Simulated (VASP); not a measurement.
Set up this calculation in VASP 6.6.1, as the native input.

| Property | Result |
| --- | --- |
| Task | relaxation of cell and atoms |
| Functional | r2SCAN |
| Potentials or basis | VASP PAW PBE potentials, release 64 (Tl_d) |
| Cutoff | 600 eV |
| k mesh | 10 × 10 × 10 |
| Occupations | fermi-dirac, width 0.05 eV |
| Spin | no spin polarisation |
| Target pressure | 30 GPa |
| Dipole correction | no |
| Further INCAR settings | ALGO = Normal; EDIFF = 1e-06; IBRION = 2; EDIFFG = -0.01; NSW = 60; ISIF = 3 |

Crystal: Tl.

```
Tl
1.0
    -1.95600    1.95600    1.95600
     1.95600   -1.95600    1.95600
     1.95600    1.95600   -1.95600
Tl
1
Cartesian
  0.0000 0.0000 0.0000
```

This isn't the form of Tl at room conditions, which is hcp.

The input as run:

POSCAR

```
Tl
1.0
   -1.9559951735      1.9559951735      1.9559951735
    1.9559951735     -1.9559951735      1.9559951735
    1.9559951735      1.9559951735     -1.9559951735
Tl
1
Direct
    0.0000000000      0.0000000000      0.0000000000
```

INCAR.step1

```
PREC = Accurate
ENCUT = 600
ISMEAR = -1
SIGMA = 0.05
LREAL = False
LASPH = True
NELM = 60
GGA = PE
ALGO = Normal
EDIFF = 1E-4
LWAVE = True
LCHARG = False
```

INCAR.step2

```
PREC = Accurate
ENCUT = 600
EDIFF = 1E-6
ISMEAR = -1
SIGMA = 0.05
LREAL = False
LASPH = True
NELM = 60
ALGO = Normal
ISIF = 3
LWAVE = False
LCHARG = False
METAGGA = R2SCAN
LMIXTAU = True
IBRION = 2
NSW = 60
EDIFFG = -0.01
PSTRESS = 300.0
ISTART = 1
```

KPOINTS

```
regular mesh
0
Gamma
  10 10 10
```

Potentials or basis: VASP PAW PBE potentials, release 64 (Tl_d).

Launch:

```bash
$ cat potpaw_PBE.64/Tl_d/POTCAR > POTCAR
$ cp INCAR.step1 INCAR
$ mpirun -np 1 vasp_std > vasp.out
$ cp INCAR.step2 INCAR
$ mpirun -np 1 vasp_std > vasp.out
```

It gave:

```json
{
 "Relaxed volume": "21.04 Å³/atom",
 "Relaxed cell": "a = 3.012 Å, b = 3.012 Å, c = 3.012 Å, α = 109.47°, β = 109.47°, γ = 109.47°",
 "Space group after relaxing (to 0.1 Å)": "Im-3m (No. 229)",
 "Energy change on relaxing (the run minimises the enthalpy)": "+579.0 meV/atom",
 "Ionic steps": "9",
 "Pressure after relaxing": "30.0 GPa",
 "Band gap on the k mesh": "zero (an odd number of electrons rules out a gap without spin polarisation)"
}
```

Caveat: the cell is relaxed towards a set pressure, so the run minimises the enthalpy, not the energy; the volume moved by over 15 % at a fixed basis, so the end points are rough; the PAW data sets were made with another functional, which shifts forces and pressure a little; spin-orbit coupling is left out, which moves the levels of the heavy elements.

Wall time 4 min on 1 thread of Intel(R) Xeon(R) 6975P-C (Granite Rapids) (shared host), peak memory 0.19 GiB.
